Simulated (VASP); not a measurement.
A run of VASP 6.6.1 is set up as follows.

The input INCAR:

```
SYSTEM = TiAl2
PREC     = Accurate       ! precision mode
ENCUT    = 600            ! plane-wave cutoff, eV
EDIFF    = 1E-6           ! SCF threshold, eV
ISMEAR   = 0              ! smearing method
SIGMA    = 0.1            ! smearing width, eV
LREAL    = .False.        ! projectors in reciprocal space
LASPH    = .True.         ! aspherical terms in the spheres
NELM     = 80             ! most SCF steps
ALGO     = Fast           ! electronic algorithm
ISIF     = 3              ! what is computed and relaxed
LWAVE    = .False.        ! write WAVECAR
LCHARG   = .False.        ! write CHGCAR
GGA      = PS             ! functional
IBRION   = 2              ! ionic algorithm
NSW      = 70             ! ionic steps
EDIFFG   = -0.008         ! ionic threshold
PSTRESS  = -30.0
```

File KPOINTS:

```
regular mesh
0
Gamma
  10 10 10
  0 0 0
```

File POSCAR:

```
TiAl2
1.0
    1.9688183523     -6.0833910856      0.0000000000
    1.9688183523      6.0833910856      0.0000000000
    0.0000000000      0.0000000000      4.0100738835
Ti Al
2 4
Direct
    0.6562199824      0.3437800176      0.0000000000
    0.3437800176      0.6562199824      0.0000000000
    0.0000000000      0.0000000000      0.0000000000
    0.8270962382      0.1729037618      0.5000000000
    0.1729037618      0.8270962382      0.5000000000
    0.5000000000      0.5000000000      0.5000000000
```

Potentials or basis: VASP PAW PBE potentials, release 64 (Ti_sv, Al).

Command:

```bash
$ cat potpaw_PBE.64/Ti_sv/POTCAR potpaw_PBE.64/Al/POTCAR > POTCAR
$ mpirun -np 1 vasp_std > vasp.out
```

Q: Predict the band gap on the k mesh.

A: Zero (bands 18 and 19 overlap by 1.49 eV).

Step by step:
```csv
step,energy change (eV),largest force (eV/Å),pressure (GPa),volume (Å³)
1,0.0000,0.0287,-2.81,96.06
2,0.0050,0.0214,-3.26,96.32
3,0.0014,0.0267,-3.08,96.13
4,0.0012,0.0143,-3.06,96.13
5,0.0010,0.0048,-3.04,96.12
6,-0.0001,0.0025,-3.00,96.06
```

Caveat: the cell is relaxed towards a set pressure, so the run minimises the enthalpy, not the energy; the PAW data sets were made with another functional, which shifts forces and pressure a little.

Time and hardware: the PBEsol cell relaxation behind this (6 atoms in its input) took 70 min of wall time on one MPI rank of Intel Xeon Platinum 8259CL (Skylake/Cascade Lake). The host was shared, so the time is rough.
